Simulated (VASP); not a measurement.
# Mn2RuSe4 (P-4m2) in VASP: single point with PBE

Aim: the single point of Mn2RuSe4 with PBE.

All numbers are computed with VASP 6.6.1; they aren't measurements. Logs are shortened: lines on timing, memory, paths and dates and some standing lists are left out, and cuts for length are marked.

## (1) The cell of the first run

The structure is tetragonal, space group P-4m2 (No. 115). The conventional cell has a = 5.512 Å, b = 5.512 Å, c = 5.541 Å, α = 90.00°, β = 90.00°, γ = 90.00°. Within 3.7 Å of Mn (site symmetry -4m2) lie 2 Ru at 2.77 Å and 8 Se at 3.49 Å. Mn (site symmetry -4m2) has 4 Se at 2.28 Å within 3.0 Å. Ru (site symmetry -4m2) has 2 Mn at 2.77 Å and 8 Se at 3.21 Å within 3.7 Å. Within 3.0 Å of Se (site symmetry m) lie 1 Mn at 2.28 Å and 4 Se at 2.53 to 2.98 Å.

The cell was generated, and may not be a known phase.

## (2) Single point, PBE, collinear spin, ferromagnetic start

INCAR reads:

```
SYSTEM = Mn2RuSe4
ALGO     = Normal         ! electronic algorithm
EDIFF    = 1E-6           ! SCF threshold, eV
ENCUT    = 520            ! plane-wave cutoff, eV
GGA      = PE             ! functional
ISIF     = 2              ! what is computed and relaxed
ISMEAR   = 0              ! smearing method
ISPIN    = 2              ! spin polarisation
LASPH    = .True.         ! aspherical terms in the spheres
LCHARG   = .False.        ! write CHGCAR
LMAXMIX  = 4              ! l up to which the mixer works
LORBIT   = 11             ! projections on sites
LREAL    = .False.        ! projectors in reciprocal space
LWAVE    = .False.        ! write WAVECAR
MAGMOM   = 4 4 1 0 0 0 0  ! initial moments
NBANDS   = 45             ! bands
NELM     = 150            ! most SCF steps
PREC     = Accurate       ! precision mode
SIGMA    = 0.15           ! smearing width, eV
```

KPOINTS reads:

```
k-points
0
Gamma
  2 2 3
  0 0 0
```

POSCAR reads:

```
Mn2RuSe4
1.0
    5.5117679733      0.0000000000      0.0000000000
    0.0000000000      5.5117679733      0.0000000000
    0.0000000000      0.0000000000      5.5409026053
Mn Ru Se
2 1 4
Direct
    0.0000000000      0.0000000000      0.0000000000
    0.5000000000      0.5000000000      0.0000000000
    0.0000000000      0.0000000000      0.5000000000
    0.2293006291      0.5000000000      0.6884708627
    0.7706993709      0.5000000000      0.6884708627
    0.5000000000      0.7706993709      0.3115291373
    0.5000000000      0.2293006291      0.3115291373
```

Potentials or basis: VASP PAW PBE potentials, release 64 (Mn_pv, Ru_pv, Se).

The run is started by

```
$ cat potpaw_PBE.64/Mn_pv/POTCAR potpaw_PBE.64/Ru_pv/POTCAR potpaw_PBE.64/Se/POTCAR > POTCAR
$ mpirun -np 1 vasp_std > vasp.out
```

OUTCAR:

```text
SYSTEM = Mn2RuSe4
   EDIFF = 1E-6
   ENCUT = 520
   GGA = PE
   ISIF = 2
   ISMEAR = 0
   ISPIN = 2
   LASPH = .True.
   LORBIT = 11
   LREAL = .False.
   NELM = 150
   PREC = Accurate

 ion  position               nearest neighbor table
   1  0.000  0.000  0.000-   3 2.77   3 2.77
   2  0.500  0.500  0.000-   4 2.28   5 2.28   6 2.28   7 2.28
   3  0.000  0.000  0.500-   1 2.77   1 2.77
   4  0.229  0.500  0.688-   2 2.28   5 2.53
   5  0.771  0.500  0.688-   2 2.28   4 2.53
   6  0.500  0.771  0.312-   2 2.28   7 2.53
   7  0.500  0.229  0.312-   2 2.28   6 2.53

  LATTYP: Found a simple tetragonal cell.
 ALAT       =     5.5117679733
 C/A-ratio  =     1.0052858959

  Lattice vectors:

 A1 = (   5.5117679733,   0.0000000000,   0.0000000000)
 A2 = (   0.0000000000,   5.5117679733,   0.0000000000)
 A3 = (   0.0000000000,   0.0000000000,   5.5409026053)

Analysis of symmetry for initial positions (statically):
=====================================================================
 Subroutine PRICEL returns:
 Original cell was already a primitive cell.

 Routine SETGRP: Setting up the symmetry group for a
 simple tetragonal supercell.

 Subroutine GETGRP returns: Found  8 space group operations
 (whereof  8 operations were pure point group operations)
 out of a pool of 16 trial point group operations.

The static configuration has the point symmetry D_2d.

Analysis of symmetry for dynamics (positions and initial velocities):
=====================================================================
 Subroutine PRICEL returns:
 Original cell was already a primitive cell.

 Routine SETGRP: Setting up the symmetry group for a
 simple tetragonal supercell.

 Subroutine GETGRP returns: Found  8 space group operations
 (whereof  8 operations were pure point group operations)
 out of a pool of 16 trial point group operations.

The dynamic configuration has the point symmetry D_2d.

Analysis of structural, dynamic, and magnetic symmetry:
=====================================================================
 Subroutine PRICEL returns:
 Original cell was already a primitive cell.

 Routine SETGRP: Setting up the symmetry group for a
 simple tetragonal supercell.

 Subroutine GETGRP returns: Found  8 space group operations
 (whereof  8 operations were pure point group operations)
 out of a pool of 16 trial point group operations.

[... 127 lines left out ...]
 NGX is ok and might be reduce to    42

 number of electron      63.9999954 magnetization       6.0913040

 Free energy of the ion-electron system (eV)
  ---------------------------------------------------
  ext. energy  EPLUGINS =         0.00000000
  ---------------------------------------------------
  free energy    TOTEN  =       -36.37521277 eV

  energy without entropy =      -36.31795040  energy(sigma->0) =      -36.34658158

 E-fermi :   4.1083     XC(G=0):  -9.5196

 val. band max:        4.0960044183   @ k =   0.5000   0.0000   0.0000
 cond. band min:       4.1859181219   @ k =   0.0000   0.0000   0.0000
 fundamental gap:      0.0899137036
 Fermi energy:         4.1083166934

 spin component 1

 k-point     1 :       0.0000    0.0000    0.0000
  band No.  band energies     occupation
      1     -46.9672      1.00000
      2     -46.9672      1.00000
      3     -46.7718      1.00000
      4     -45.5184      1.00000
      5     -45.4906      1.00000
      6     -45.4906      1.00000
[... 271 lines left out ...]
     43       8.0421      0.00000
     44       8.0421      0.00000
 Fermi energy:         4.1083166934

 spin component 2

 k-point     1 :       0.0000    0.0000    0.0000
  band No.  band energies     occupation
      1     -42.6740      1.00000
      2     -42.3703      1.00000
      3     -42.3703      1.00000
      4     -42.2526      1.00000
      5     -42.2526      1.00000
      6     -42.1824      1.00000
[... 271 lines left out ...]
     43       8.6795      0.00000
     44       8.6795      0.00000
 [bands above 44 left out]

------------------------ aborting loop because EDIFF is reached ----------------------------------------

  FORCE on cell =-STRESS in cart. coord.  units (eV):
  Direction    XX          YY          ZZ          XY          YZ          ZX
  --------------------------------------------------------------------------------------
  -------------------------------------------------------------------------------------
  Total       -0.0850254     -0.0850254      0.6595491      0.0000000      0.0000000      0.0000000
  in kB       -0.8092760     -0.8092760      6.2776244      0.0000000      0.0000000      0.0000000
  external PRESSURE =       1.5530241 kB  Pullay stress =       0.0000000 kB

 VOLUME and BASIS-vectors are now :
 -----------------------------------------------------------------------------
  energy-cutoff  :      520.00
  volume of cell :      168.33
      direct lattice vectors                 reciprocal lattice vectors
     5.511767973  0.000000000  0.000000000     0.181429988  0.000000000  0.000000000
     0.000000000  5.511767973  0.000000000     0.000000000  0.181429988  0.000000000
     0.000000000  0.000000000  5.540902605     0.000000000  0.000000000  0.180476011

 POSITION                                       TOTAL-FORCE (eV/Angst)
 -----------------------------------------------------------------------------------
      0.00000      0.00000      0.00000         0.000000     -0.000000      0.000000
      2.75588      2.75588      0.00000         0.000000     -0.000000      0.000000
      0.00000      0.00000      2.77045         0.000000     -0.000000      0.000000
      1.26385      2.75588      3.81475        -0.075328     -0.000000     -0.001984
      4.24792      2.75588      3.81475         0.075328     -0.000000     -0.001984
      2.75588      4.24792      1.72615         0.000000      0.075328      0.001984
      2.75588      1.26385      1.72615         0.000000     -0.075328      0.001984
 -----------------------------------------------------------------------------------
    total drift:                               -0.000000     -0.000000     -0.000000

  FREE ENERGIE OF THE ION-ELECTRON SYSTEM (eV)
  ---------------------------------------------------
  free  energy   TOTEN  =       -36.3752127707 eV

  energy  without entropy=      -36.3179503952  energy(sigma->0) =      -36.34658158

 total charge

# of ion       s       p       d       tot
------------------------------------------
    1        0.296   6.079   4.843  11.218
    2        0.339   6.327   5.134  11.800
    3        0.194   6.039   6.075  12.308
    4        1.516   2.197   0.067   3.780
    5        1.516   2.197   0.067   3.780
    6        1.516   2.197   0.067   3.780
    7        1.516   2.197   0.067   3.780
--------------------------------------------------
tot          6.894  27.232  16.320  50.445

 magnetization (x)

# of ion       s       p       d       tot
------------------------------------------
    1        0.138   0.036   4.290   4.464
    2        0.027   0.036   2.803   2.866
    3        0.006   0.012  -1.417  -1.399
    4       -0.002  -0.104   0.005  -0.101
    5       -0.002  -0.104   0.005  -0.101
    6       -0.002  -0.104   0.005  -0.101
    7       -0.002  -0.104   0.005  -0.101
--------------------------------------------------
tot          0.163  -0.333   5.698   5.527
```

It took 76 s on 1 thread of AMD EPYC 9R45 (Zen 5), shared host; peak memory 0.31 GiB.

Results:

- Free energy: -36.3752 eV
- Pressure: 0.2 GPa
- Largest force: 0.075 eV/Å
- Net moment: 6.09 μB per cell
- Site moments: Mn +4.46, +2.87; Ru -1.40; Se -0.10 μB
- Valence electrons inside the program's atomic spheres: Mn 11.22, 11.80; Ru 12.31; Se 3.78

Forces on the atoms (eV/Å):
```
Mn   0.000  0.000  0.000
Mn   0.000  0.000  0.000
Ru   0.000  0.000  0.000
Se  -0.075  0.000 -0.002
Se   0.075  0.000 -0.002
Se   0.000  0.075  0.002
Se   0.000 -0.075  0.002
```

Stress tensor (GPa, compression positive):
```
-0.08  0.00  0.00
 0.00 -0.08  0.00
 0.00  0.00  0.63
```

Caveat: the k points lie up to 0.57 Å⁻¹ apart; semilocal functionals often make such compounds metallic where correlation or magnetic order opens a gap, which also shifts bond lengths; the run started ferromagnetic, and an antiferromagnetic order may lie lower in energy. With open d or f shells a metallic result of PBE can be an artefact of self-interaction; +U or a hybrid may open a gap.
